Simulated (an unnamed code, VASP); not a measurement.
# WS2: VASP beside the unnamed code

POSCAR

```
WS2
1.0
    3.1810953945      0.0000000000      0.0000000000
   -1.5905476972      2.7549094235      0.0000000000
    0.0000000000      0.0000000000     16.6964788478
W S
1 2
Direct
    0.3333333333      0.6666666667      0.0000000000
    0.6666666667      0.3333333333      0.9080224898
    0.6666666667      0.3333333333      0.0919775102
```

Contents of INCAR.step1:

```
SYSTEM = WS2
PREC = Accurate
ENCUT = 520
ISMEAR = 0
SIGMA = 0.02
LREAL = .FALSE.
LASPH = .TRUE.
NELM = 80
GGA = PE
ALGO = Normal
EDIFF = 1E-4
LWAVE = .TRUE.
LCHARG = .FALSE.
KPAR = 4
```

File INCAR.step2:

```
SYSTEM = WS2
PREC = Accurate
ENCUT = 520
EDIFF = 1E-6
ISMEAR = 0
SIGMA = 0.02
LREAL = .FALSE.
LASPH = .TRUE.
NELM = 80
ALGO = Normal
ISIF = 2
LWAVE = .FALSE.
LCHARG = .FALSE.
METAGGA = R2SCAN
LMIXTAU = .TRUE.
IBRION = 2
NSW = 60
EDIFFG = -0.008
ISTART = 1
KPAR = 4
```

KPOINTS

```
Automatic mesh
0
G
  12 12 2
  0 0 0
```

Input for the unnamed code:

```yaml
crystal:
  lattice:
    - [3.1810953945, 0.0, 0.0]
    - [-1.5905476972, 2.7549094235, 0.0]
    - [0.0, 0.0, 16.6964788478]
  atoms:
    - { symbol: W, position: [0.3333333333, 0.6666666667, 0.0] }
    - { symbol: S, position: [0.6666666667, 0.3333333333, 0.9080224898] }
    - { symbol: S, position: [0.6666666667, 0.3333333333, 0.0919775102] }
basis:
  ecutwfc: 500
kpoints:
  mp_grid: { grid: [12, 12, 2] }
hamiltonian:
  xc: r2scan
scf:
  occupations: { method: gaussian, width: 0.02 }
output:
  forces: true
  stress: true
  eigenvalues: true
relax:
  adjacent_minimum: "off"
  f_tol: 0.008
  max_steps: 40
```

Change from the starting cell: strain along c alone, the other axes held, atoms relaxed: -1.5 %.

Alike in both runs: task relaxation of the atoms; functional r2SCAN; k mesh 12 × 12 × 2; occupations gaussian, width 0.02 eV; no spin polarisation.

```csv
,VASP,unnamed code
version,VASP 6.6.1,unnamed code
potentials or method,"VASP PAW PBE potentials, release 64 (W_sv, S)","scalar-relativistic, plane waves, PAW"
plane-wave cutoff (eV),520,500
valence electrons in the cell,26,26
```

VASP gave:

```
gap on the k mesh at the Fermi level, each at its own relaxed structure (eV) : 1.92
```

Question: Estimate the unnamed code's values.

Answer: gap on the k mesh at the Fermi level, each at its own relaxed structure (eV): 1.89.

VASP's potentials were made for PBE, not for r2SCAN. The unnamed code's warnings: stress scf threshold loose.

Spin-orbit coupling is off throughout.

Time and hardware:

- unnamed code: 95 s of wall time on 1 thread of an Intel Xeon at 2.7 GHz, started by `dft run input.yaml --threads 1 --pin off --max-ram 2560MiB --backend cpu --events-out ev --progress --plain --runs-dir out`.

Each run was timed once on a shared host, so it is rough. The unnamed code's time covers its whole relaxation, of 4 steps. The unnamed code was a development build. These times show the scale of the cost.
